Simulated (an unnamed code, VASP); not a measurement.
## Two plane-wave programs on IrS

Contents of INCAR:

```
SYSTEM = IrS
ALGO = Normal
EDIFF = 1E-7
ENCUT = 520
GGA = PE
ISIF = 2
ISMEAR = 0
LASPH = .True.
LCHARG = .False.
LREAL = .False.
LWAVE = .False.
NBANDS = 14
NELM = 80
PREC = Accurate
SIGMA = 0.05
```

Contents of KPOINTS:

```
k-points
0
Gamma
  10 10 10
  0 0 0
```

POSCAR

```
IrS
1.0
    0.0000000000      2.6364931245      2.6364931245
    2.6364931245      0.0000000000      2.6364931245
    2.6364931245      2.6364931245      0.0000000000
Ir S
1 1
Direct
    0.0151716686      0.0151716686     -0.0151716686
    0.2500000000      0.2500000000      0.2500000000
```

Input for the unnamed code:

```yaml
crystal:
  lattice:
    - [0.0, 2.6364931245, 2.6364931245]
    - [2.6364931245, 0.0, 2.6364931245]
    - [2.6364931245, 2.6364931245, 0.0]
  atoms:
    - { symbol: Ir, position: [0.0151716686, 0.0151716686, -0.0151716686] }
    - { symbol: S, position: [0.25, 0.25, 0.25] }
basis:
  ecutwfc: 420
  ecutrho_ratio: 4
kpoints:
  mp_grid: { grid: [10, 10, 10] }
hamiltonian:
  xc: pbe
scf:
  occupations: { method: gaussian, width: 0.05 }
output:
  forces: true
  stress: true
  eigenvalues: true
```

Alike in both runs: task single point; functional PBE; k mesh 10 × 10 × 10; occupations gaussian, width 0.05 eV; no spin polarisation.

|  | VASP | unnamed code |
| --- | --- | --- |
| version | VASP 6.6.1 | unnamed code |
| potentials or method | VASP PAW PBE potentials, release 64 (Ir, S), cutoff 520 eV | scalar-relativistic, plane waves, PAW |
| valence electrons in the cell | 15 | 23 |

|  | VASP | unnamed code | unnamed code less VASP |
| --- | --- | --- | --- |
| gap on the k mesh at the Fermi level (eV) | none | none | - |
| pressure (GPa) | 1.1 | 0.5 | -0.53 |
| traceless stress, the component that is largest in VASP (GPa) | 4.51 | 4.24 | -0.270 |
| rms of the force components (eV/Å) | 0.550 | 0.528 | -0.0227 |

Atom by atom the forces differ by 0.023 eV/Å (rms over components). A gap of «none» marks a metal or a gap that the smearing closes. VASP's potentials hold 15 valence electrons a cell and the unnamed code's 23, so a difference there can come from the potentials and not from the codes.

Neither program's run includes spin-orbit coupling.

Run times:

- unnamed code: 3.7 s of wall time on 2 threads of an Arm Neoverse V2, started by `dft run input.yaml --threads 2 --pin off --max-ram 2662MiB --backend cpu --events-out ev --progress --plain --runs-dir out`.

Each run was timed once on a shared host, so it is rough. A run may also have computed things that aren't shown. The unnamed code was a development build. These times show the scale of the cost.
